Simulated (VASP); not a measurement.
Crystal: Tl.

```xyz
1
Lattice="3.2514 0.0000 0.0000 0.0000 3.2514 0.0000 0.0000 0.0000 3.2514" Properties=species:S:1:pos:R:3 pbc="T T T"
Tl    0.0000    0.0000    0.0000
```

This isn't the form of Tl at room conditions, which is hcp.

Base run:

```yaml
Program: VASP 6.6.1
Functional: PBE
Potentials_or_basis: VASP PAW PBE potentials, release 64 (Tl_d)
Cutoff: 500 eV
k_mesh: 13 × 13 × 13
Occupations: fermi-dirac, width 0.08 eV
Spin: no spin polarisation
```

Its results: band gap on the k mesh zero (an odd number of electrons rules out a gap without spin polarisation); pressure 0.0 GPa.

Task: The run is repeated on the same cell with these changes: functional from PBE to r2SCAN; cutoff from 500 eV to 550 eV. What comes out?

Result: Band gap on the k mesh zero (an odd number of electrons rules out a gap without spin polarisation); pressure -1.4 GPa.

Caveats: spin-orbit coupling is left out, which moves the levels of the heavy elements; the PAW data sets were made with another functional, which shifts forces and pressure a little (at least some runs).

Wall time of the runs: PBE single point, 10 s on one MPI rank of Intel Xeon (Emerald Rapids); r2SCAN single point, 2.1 min on one MPI rank of Intel Xeon 8481C. Launch command: `mpirun -np 1 vasp_std > vasp.out`. The times give a sense of scale, and aren't a controlled comparison. The hosts were shared, so the times are rough.
